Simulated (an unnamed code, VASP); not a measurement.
# Te2Mo: VASP and the unnamed code over several settings

```xyz
6
Lattice="6.3616 0.0000 0.0000 0.0000 3.4804 0.0000 -0.0857 0.0000 36.1759" Properties=species:S:1:pos:R:3 pbc="T T T"
Te    2.6844    2.6103   19.5604
Te    3.5915    0.8701   16.6155
Te    5.8104    0.8701   20.1329
Te    0.4655    2.6103   16.0430
Mo    1.1110    0.8701   17.9963
Mo    5.1649    2.6103   18.1796
```

Single points on this cell with VASP 6.6.1 and the unnamed code. Each row is one pair of runs. Alike in all rows: spin: off; smearing: fermi-dirac, width 0.05 eV.

```csv
level,k mesh,"VASP's potentials, cutoff","unnamed code's potentials, cutoff","gap on the k mesh at the Fermi level (eV), VASP","gap on the k mesh at the Fermi level (eV), the unnamed code","rms of the force components (eV/Å), VASP","rms of the force components (eV/Å), the unnamed code"
PBE exchange alone,4 × 8 × 1,"VASP PAW PBE potentials, release 64 (Te, Mo_sv), 520 eV","unnamed-code PAW, 420 eV",none,none,0.725,0.711
PBE+U (Mo d U = 4.0 eV),3 × 6 × 1,"VASP PAW PBE potentials, release 64 (Te, Mo_sv), 520 eV","unnamed-code PAW, 420 eV",none,none,0.193,0.089
PBE+U (Mo d U = 5.0 eV),3 × 6 × 1,"VASP PAW PBE potentials, release 64 (Te, Mo_sv), 520 eV","unnamed-code PAW, 420 eV",0.07,0.09,0.220,0.109
LDA,4 × 8 × 1,"VASP PAW LDA potentials, release 64 (Te, Mo_sv), 520 eV","unnamed-code PAW, 420 eV",none,none,0.191,0.211
BLYP+D3(BJ),4 × 8 × 1,"VASP PAW PBE potentials, release 64 (Te, Mo_sv), 520 eV","unnamed-code PAW, 420 eV",none,none,0.209,0.182
PBE,4 × 8 × 1,"VASP PAW PBE potentials, release 64 (Te, Mo_sv), 520 eV","PseudoDojo standard (PBE files), 1120 eV",none,?,0.096,?
```

**Question.** Fill in what the unnamed code gave in row 6.

**Answer.** gap on the k mesh at the Fermi level (eV): none; rms of the force components (eV/Å): 0.095.

VASP's potentials hold 52 valence electrons a cell and the unnamed code's 92, so a difference there can come from the potentials and not from the codes.

A gap of «none» marks a metal or a gap that the smearing closes.

Neither program's run includes spin-orbit coupling. Noted on the unnamed code's runs: odd divisions of the mesh miss points on the zone boundary, where band edges often lie, so the gap on the mesh can be too wide.

A gap of «none» marks a metal or a gap under the smearing width.

Wall times: PBE+U single point in the unnamed code (2 runs), 10 to 11 s each on 2 threads; BLYP+D3(BJ) single point in the unnamed code, 23 s on 2 threads; PBE single point in the unnamed code, 94 s on 2 threads. Between them, the runs used 1 to 2 threads of various AMD EPYC, Arm Neoverse and Intel Xeon processors. The times give a sense of scale, and aren't a controlled comparison. The hosts were shared, and the unnamed code was a development build.
